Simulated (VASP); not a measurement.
Set up this calculation in VASP 6.6.1, as the native input.

```
Task                   : single point
Functional             : LDA
Potentials or basis    : VASP PAW LDA potentials, release 64 (Ba_sv, Fe, O)
Cutoff                 : 600 eV
k mesh                 : 5 × 5 × 5
Occupations            : gaussian, width 0.05 eV
Spin                   : collinear spin, ferromagnetic start
Starting moments       : [0.01, 3.75, 0.09, 0.09, 0.09] μB
Fixed moment           : 4 μB
Hubbard terms          : Fe d U = 3.0 eV
Dipole correction      : no
Further INCAR settings : ALGO = Normal; EDIFF = 1e-06; NBANDS = 30
```

The structure of BaFeO3 lies in POSCAR:

```
BaFeO3
1.0
    4.0199998300      0.0000000000      0.0000000000
    0.0000000000      4.0199998300      0.0000000000
    0.0000000000      0.0000000000      4.0199998300
Ba Fe O
1 1 3
Direct
    0.0000000000      0.0000000000      0.0000000000
    0.5000000000      0.5000000000      0.5000000000
    0.5000000000      0.5000000000      0.0000000000
    0.0000000000      0.5000000000      0.5000000000
    0.5000000000      0.0000000000      0.5000000000
```

One way to write it, as run:

INCAR

```
  PREC = Accurate
  ENCUT = 600
  EDIFF = 1E-6
  ISMEAR = 0
  SIGMA = 0.05
  LREAL = F
  LASPH = T
  NELM = 200
  ALGO = Normal
  ISIF = 2
  LWAVE = F
  LCHARG = F
  ISPIN = 2
  MAGMOM = 0.01 3.75 0.09 0.09 0.09
  LORBIT = 11
  NUPDOWN = 4.0
  LMAXMIX = 4
  LDAU = T
  LDAUTYPE = 2
  LDAUL = -1 2 -1
  LDAUU = 0 3 0
  LDAUJ = 0 0 0
  LDAUPRINT = 1
  GGA = CA
  NBANDS = 30
  GGA_COMPAT = F
```

KPOINTS

```
Automatic mesh
0
Gamma
  5 5 5
```

Potentials or basis: VASP PAW LDA potentials, release 64 (Ba_sv, Fe, O).

Command:

```bash
$ cat potpaw_LDA.64/Ba_sv/POTCAR potpaw_LDA.64/Fe/POTCAR potpaw_LDA.64/O/POTCAR > POTCAR
$ mpirun -np 1 vasp_std > vasp.out
```

Results of the run:

- Pressure: -13.1 GPa
- Net moment: 4.00 μB per cell
- Site moments: Ba +0.01; Fe +3.63; O +0.08 μB
- Valence electrons inside the program's atomic spheres: Ba 7.95; Fe 6.79; O 4.91

Caveat: the cell stands under tension; the total moment is fixed, so each spin has its own Fermi level and the state may be an excited one; a cell with one magnetic atom can't hold antiferromagnetic order, which such compounds often take.

Wall time 34 s on 1 thread of Intel Xeon 8481C, on a shared host, peak memory 0.19 GiB.
